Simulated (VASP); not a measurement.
# Fe (Fd-3m) in VASP: a series of runs

The runs below take Fe through single point, with revPBE.

Program: VASP 6.6.1. These are calculated values, not measurements. Logs are shortened: lines on timing, memory, paths and dates and some standing lists are left out, and cuts for length are marked.

## (1) The cell of the first run

The structure is cubic, space group Fd-3m (No. 227). The conventional cell has a = 4.839 Å, b = 4.839 Å, c = 4.839 Å, α = 90.00°, β = 90.00°, γ = 90.00°. Within 2.8 Å of Fe (site symmetry -43m) lie 4 Fe at 2.10 Å.

This isn't the form of Fe at room conditions, which is bcc.

## (2) Single point, revPBE (14.16 Å³/atom)

INCAR reads:

```
SYSTEM = Fe
  ALGO = Normal
  EDIFF = 1E-6
  ENCUT = 690
  GGA = RE
  GGA_COMPAT = .False.
  ISIF = 2
  ISMEAR = -1
  LASPH = .True.
  LCHARG = .False.
  LREAL = .False.
  LWAVE = .False.
  NBANDS = 23
  NELM = 120
  PREC = Accurate
  SIGMA = 0.1
```

KPOINTS reads:

```
k-points
0
Gamma
  13 13 13
  0 0 0
```

POSCAR reads:

```
Fe
1.0
    0.0000000000      2.4195485438      2.4195485438
    2.4195485438      0.0000000000      2.4195485438
    2.4195485438      2.4195485438      0.0000000000
Fe
2
Direct
    0.1250000000      0.1250000000      0.1250000000
    0.8750000000      0.8750000000      0.8750000000
```

Potentials or basis: VASP PAW PBE potentials, release 64 (Fe_sv).

The run is started by

```bash
cat potpaw_PBE.64/Fe_sv/POTCAR > POTCAR
mpirun -np 1 vasp_std > vasp.out
```

OUTCAR:

```text
SYSTEM = Fe
   EDIFF = 1E-6
   ENCUT = 690
   GGA = RE
   ISIF = 2
   ISMEAR = -1
   LASPH = .True.
   LREAL = .False.
   NELM = 120
   PREC = Accurate

 ion  position               nearest neighbor table
   1  0.125  0.125  0.125-   2 2.10   2 2.10   2 2.10   2 2.10
   2  0.875  0.875  0.875-   1 2.10   1 2.10   1 2.10   1 2.10

  LATTYP: Found a face centered cubic cell.
 ALAT       =     4.8390970876

  Lattice vectors:

 A1 = (   0.0000000000,   2.4195485438,   2.4195485438)
 A2 = (   2.4195485438,   0.0000000000,   2.4195485438)
 A3 = (   2.4195485438,   2.4195485438,   0.0000000000)

Analysis of symmetry for initial positions (statically):
=====================================================================
 Subroutine PRICEL returns:
 Original cell was already a primitive cell.

 Routine SETGRP: Setting up the symmetry group for a
 face centered cubic supercell.

 Subroutine GETGRP returns: Found 48 space group operations
 (whereof 12 operations were pure point group operations)
 out of a pool of 48 trial point group operations.

The static configuration has the point symmetry D_3d.
 The point group associated with its full space group is O_h .

Analysis of symmetry for dynamics (positions and initial velocities):
=====================================================================
 Subroutine PRICEL returns:
 Original cell was already a primitive cell.

 Routine SETGRP: Setting up the symmetry group for a
 face centered cubic supercell.

 Subroutine GETGRP returns: Found 48 space group operations
 (whereof 12 operations were pure point group operations)
 out of a pool of 48 trial point group operations.

The dynamic configuration has the point symmetry D_3d.
 The point group associated with its full space group is O_h .

 Subroutine INISYM returns: Found 48 space group operations
 (whereof 12 operations are pure point group operations),
 and found     1 'primitive' translations

----------------------------------------------------------------------------------------

                                     Primitive cell

  volume of cell :      28.3291

  direct lattice vectors                    reciprocal lattice vectors
     0.000000000  2.419548544  2.419548544    -0.206650121  0.206650121  0.206650121
     2.419548544  0.000000000  2.419548544     0.206650121 -0.206650121  0.206650121
     2.419548544  2.419548544  0.000000000     0.206650121  0.206650121 -0.206650121

  length of vectors
     3.421758365  3.421758365  3.421758365     0.357928509  0.357928509  0.357928509

  position of ions in fractional coordinates (direct lattice)
     0.125000000  0.125000000  0.125000000
     0.875000000  0.875000000  0.875000000

  ion indices of the primitive-cell ions
   primitive index   ion index
                 1           1
                 2           2

----------------------------------------------------------------------------------------

 KPOINTS: k-points

Automatic generation of k-mesh.
 Grid dimensions read from file:
 generate k-points for:   13   13   13

 Generating k-lattice:

  Cartesian coordinates                     Fractional coordinates (reciprocal lattice)
    -0.015896163  0.015896163  0.015896163     0.076923077  0.000000000  0.000000000
     0.015896163 -0.015896163  0.015896163     0.000000000  0.076923077  0.000000000
     0.015896163  0.015896163 -0.015896163     0.000000000  0.000000000  0.076923077

  Length of vectors
     0.027532962  0.027532962  0.027532962

  Shift w.r.t. Gamma in fractional coordinates (k-lattice)
     0.000000000  0.000000000  0.000000000

 Subroutine IBZKPT returns following result:
 ===========================================

 Found     84 irreducible k-points:

 Following reciprocal coordinates:
            Coordinates               Weight
  0.000000  0.000000  0.000000      1.000000
  0.076923  0.000000  0.000000      8.000000
  0.153846  0.000000  0.000000      8.000000
  0.230769  0.000000  0.000000      8.000000
  0.307692  0.000000  0.000000      8.000000
  0.384615  0.000000  0.000000      8.000000
[... 16 lines left out ...]
  0.384615  0.153846  0.000000     24.000000
  0.461538  0.153846  0.000000     24.000000
 [... further k-points ...]
   k-points           NKPTS =     84   k-points in BZ     NKDIM =     84   number of bands    NBANDS=     23
   number of dos      NEDOS =    301   number of ions     NIONS =      2
   total plane-waves  NPLWV =  27000
   dimension x,y,z NGX =    30 NGY =   30 NGZ =   30
   dimension x,y,z NGXF=    60 NGYF=   60 NGZF=   60
   ions per type =               2
   NGX,Y,Z   is equivalent  to a cutoff of  14.58, 14.58, 14.58 a.u.
   NGXF,Y,Z  is equivalent  to a cutoff of  29.15, 29.15, 29.15 a.u.
 SYSTEM =  Fe
   PREC   = accura    normal or accurate (medium, high low for compatibility)
   ISTART =      0    job   : 0-new  1-cont  2-samecut
   ICHARG =      2    charge: 1-file 2-atom 10-const
   ISPIN  =      1    spin polarized calculation?
   LNONCOLLINEAR =      F non collinear calculations
   LSORBIT =      F    spin-orbit coupling
   LASPH  =      T    aspherical Exc in radial PAW
   ENCUT  =  690.0 eV  50.71 Ry    7.12 a.u.   7.33  7.33  7.33*2*pi/ulx,y,z
   NELM   =    120;   NELMIN=  2; NELMDL= -5     # of ELM steps
   EDIFF  = 0.1E-05   stopping-criterion for ELM
   LREAL  =      F    real-space projection
   EDIFFG = 0.1E-04   stopping-criterion for IOM
   NSW    =      0    number of steps for IOM
   IBRION =     -1    ionic relax: 0-MD 1-quasi-New 2-CG
   NFREE  =      0    steps in history (QN), initial steepest desc. (CG)
   ISIF   =      2    stress and relaxation
   ISYM   =      2    0-nonsym 1-usesym 2-fastsym
   POTIM  = 0.5000    time-step for ionic-motion
   TEBEG  =    0.0;   TEEND  =   0.0 temperature during run
   PSTRESS=    0.0 pullay stress
   NELECT =      32.0000    total number of electrons
   NUPDOWN=      -1.0000    fix difference up-down
   EMIN   =  10.00;   EMAX   =-10.00  energy-range for DOS
   EFERMI =   0.00;   METHOD = LEGACY
   ISMEAR =    -1;   SIGMA  =   0.10  broadening in eV -4-tet -1-fermi 0-gaus
   EFERMI_NEDOS =   21; number of points for ismear=-14 and -15
   IALGO  =     38    algorithm
   IMIX   =      4    mixing-type and parameters
     AMIX     =   0.40;   BMIX     =  1.00
     AMIX_MAG =   1.60;   BMIX_MAG =  1.00
  volume/ion in A,a.u.               =      14.16        95.59
  Fermi-wavevector in a.u.,A,eV,Ry     =   1.704959  3.221904 39.550552  2.906884
  Thomas-Fermi vector in A             =   2.784267
   LORBIT       =      0    0 simple, 1 ext, 2 COOP (PROOUT), +10 PAW based schemes
   GGA     = RE    functional components
   LHFCALC =     F    Hartree Fock is set to
   AEXX    =    0.0000 exact exchange contribution
   IVDW    =     0    specifies the selected vdW correction
   LEPSILON=     F    determine dielectric tensor
   LRPA    =     F    only Hartree local field effects (RPA)
 non-spin polarized calculation
  energy-cutoff  :      690.00
  volume of cell :       28.33
 maximum number of plane-waves:      1211
 NGX is ok and might be reduce to    30
   NGX = 15   NGY = 15   NGZ = 15

 number of electron      31.9999988 magnetization

 Free energy of the ion-electron system (eV)
  ---------------------------------------------------
  ext. energy  EPLUGINS =         0.00000000
  ---------------------------------------------------
  free energy    TOTEN  =       -13.33620951 eV

  energy without entropy =      -13.25450685  energy(sigma->0) =      -13.29535818

 E-fermi :   8.9180     XC(G=0): -11.9975

 val. band max:        8.9062178499   @ k =   0.3846   0.0000   0.0000
 cond. band min:       8.9294715493   @ k =   0.2308   0.2308   0.0000
 fundamental gap:      0.0232536994
 Fermi energy:         8.9179619147

 k-point     1 :       0.0000    0.0000    0.0000
  band No.  band energies     occupation
      1     -78.3393      2.00000
      2     -77.9151      2.00000
      3     -44.4883      2.00000
      4     -44.4883      2.00000
      5     -44.4883      2.00000
      6     -43.8610      2.00000
[... 15 lines left out ...]
     22      23.3516      0.00000
     23      23.6030      0.00000

 k-point     2 :       0.0769    0.0000    0.0000
  band No.  band energies     occupation
      1     -78.3347      2.00000
      2     -77.9197      2.00000
      3     -44.4928      2.00000
      4     -44.4928      2.00000
      5     -44.4878      2.00000
      6     -43.8620      2.00000
[... 15 lines left out ...]
     22      22.5199      0.00000
     23      23.9304      0.00000

 k-point     3 :       0.1538    0.0000    0.0000
  band No.  band energies     occupation
      1     -78.3215      2.00000
      2     -77.9332      2.00000
      3     -44.5050      2.00000
      4     -44.5050      2.00000
      5     -44.4864      2.00000
      6     -43.8649      2.00000
[... 15 lines left out ...]
     22      21.7025      0.00000
     23      23.2710      0.00000

 k-point     4 :       0.2308    0.0000    0.0000
  band No.  band energies     occupation
      1     -78.3011      2.00000
      2     -77.9539      2.00000
      3     -44.5214      2.00000
      4     -44.5214      2.00000
      5     -44.4845      2.00000
      6     -43.8696      2.00000
[... 15 lines left out ...]
     22      21.0088      0.00000
     23      22.6305      0.00000

 k-point     5 :       0.3077    0.0000    0.0000
  band No.  band energies     occupation
      1     -78.2764      2.00000
      2     -77.9790      2.00000
      3     -44.5380      2.00000
      4     -44.5380      2.00000
      5     -44.4827      2.00000
      6     -43.8740      2.00000
[... 434 lines left out ...]
 k-point    22 :       0.3077    0.1538    0.0000
  band No.  band energies     occupation
      1     -78.2775      2.00000
      2     -77.9778      2.00000
      3     -44.5614      2.00000
      4     -44.5572      2.00000
      5     -44.4230      2.00000
      6     -43.9313      2.00000
[... 15 lines left out ...]
     22      19.8127      0.00000
     23      21.1156      0.00000

 k-point    23 :       0.3846    0.1538    0.0000
  band No.  band energies     occupation
      1     -78.2524      2.00000
      2     -78.0033      2.00000
      3     -44.5817      2.00000
      4     -44.5697      2.00000
      5     -44.4109      2.00000
      6     -43.9446      2.00000
[... 15 lines left out ...]
     22      18.7201      0.00000
     23      20.9422      0.00000

 k-point    24 :       0.4615    0.1538    0.0000
  band No.  band energies     occupation
      1     -78.2297      2.00000
      2     -78.0263      2.00000
      3     -44.5982      2.00000
      4     -44.5758      2.00000
      5     -44.4029      2.00000
      6     -43.9530      2.00000
[... 15 lines left out ...]
     22      17.9265      0.00000
     23      20.8905      0.00000

 [... further k-points ...]
[... 5 lines left out ...]
  --------------------------------------------------------------------------------------
  -------------------------------------------------------------------------------------
  Total        0.9296837      0.9296837      0.9296837      0.0000000     -0.0000000      0.0000000
  in kB       52.5790543     52.5790543     52.5790543      0.0000000     -0.0000000      0.0000000
  external PRESSURE =      52.5790543 kB  Pullay stress =       0.0000000 kB

 VOLUME and BASIS-vectors are now :
 -----------------------------------------------------------------------------
  energy-cutoff  :      690.00
  volume of cell :       28.33
      direct lattice vectors                 reciprocal lattice vectors
     0.000000000  2.419548544  2.419548544    -0.206650121  0.206650121  0.206650121
     2.419548544  0.000000000  2.419548544     0.206650121 -0.206650121  0.206650121
     2.419548544  2.419548544  0.000000000     0.206650121  0.206650121 -0.206650121

 POSITION                                       TOTAL-FORCE (eV/Angst)
 -----------------------------------------------------------------------------------
      0.60489      0.60489      0.60489        -0.000000      0.000000      0.000000
      4.23421      4.23421      4.23421         0.000000     -0.000000     -0.000000
 -----------------------------------------------------------------------------------
    total drift:                               -0.000000      0.000000      0.000000

  FREE ENERGIE OF THE ION-ELECTRON SYSTEM (eV)
  ---------------------------------------------------
  free  energy   TOTEN  =       -13.3362095110 eV

  energy  without entropy=      -13.2545068539  energy(sigma->0) =      -13.29535818
```

It took 34 s on 1 thread of Intel Xeon 6975P-C (Granite Rapids), shared host; peak memory 0.2 GiB.

What came out:

| Item | Value |
| --- | --- |
| Free energy | -13.3362 eV |
| Pressure | 5.3 GPa |
| Band gap on the k mesh | zero (bands 16 and 17 overlap by 0.81 eV) |

Caveat: the cell stands under pressure; the PAW data sets were made with another functional, which shifts forces and pressure a little; the run has no spin polarisation. Spin polarisation is off, so any magnetic state and its effect on volume and gap are missing.

## (3) Single point, revPBE (12.98 Å³/atom)

This run uses another cell than the first one, of 12.98 Å³/atom.

INCAR reads:

```
SYSTEM = Fe
PREC = Accurate
ENCUT = 690
EDIFF = 1E-6
ISMEAR = -1
SIGMA = 0.1
LREAL = .FALSE.
LASPH = .TRUE.
NELM = 120
ALGO = Normal
ISIF = 2
LWAVE = .FALSE.
LCHARG = .TRUE.
GGA = RE
LELF = .TRUE.
LVHAR = .TRUE.
NBANDS = 23
GGA_COMPAT = .FALSE.
```

KPOINTS reads:

```
regular mesh
0
G
  13 13 13
  0 0 0
```

POSCAR reads:

```
Fe
1.0
    0.0000000000      2.3503803785      2.3503803785
    2.3503803785      0.0000000000      2.3503803785
    2.3503803785      2.3503803785      0.0000000000
Fe
2
Direct
    0.1250000000      0.1250000000      0.1250000000
    0.8750000000      0.8750000000      0.8750000000
```

Potentials or basis: VASP PAW PBE potentials, release 64 (Fe_sv).

The run is started by

```bash
cat potpaw_PBE.64/Fe_sv/POTCAR > POTCAR
mpirun -np 1 vasp_std > vasp.out
```

It took 1.9 min on 1 thread of Intel Xeon Platinum 8375C at 2.90GHz (Ice Lake), shared host; peak memory 0.19 GiB.

Results (log left out):

| Item | Value |
| --- | --- |
| Free energy | -13.1208 eV |
| Pressure | 23.5 GPa |
| Band gap on the k mesh | zero (bands 16 and 17 overlap by 0.90 eV) |

Levels at points of the mesh, in eV from the Fermi level:
| k point | band 12 | band 13 | band 14 | band 15 | band 16 | band 17 | band 18 | band 19 | band 20 | band 21 |
| --- | --- | --- | --- | --- | --- | --- | --- | --- | --- | --- |
| (0.00, 0.00, 0.00) | -2.77 | -2.77 | -2.77 | -0.44 | -0.44 | -0.44 | 1.46 | 1.46 | 15.28 | 15.28 |

Caveat: the cell stands under pressure; the PAW data sets were made with another functional, which shifts forces and pressure a little; the run has no spin polarisation.

The gap in the log of VASP goes by the Fermi energy; the results here count the filled bands.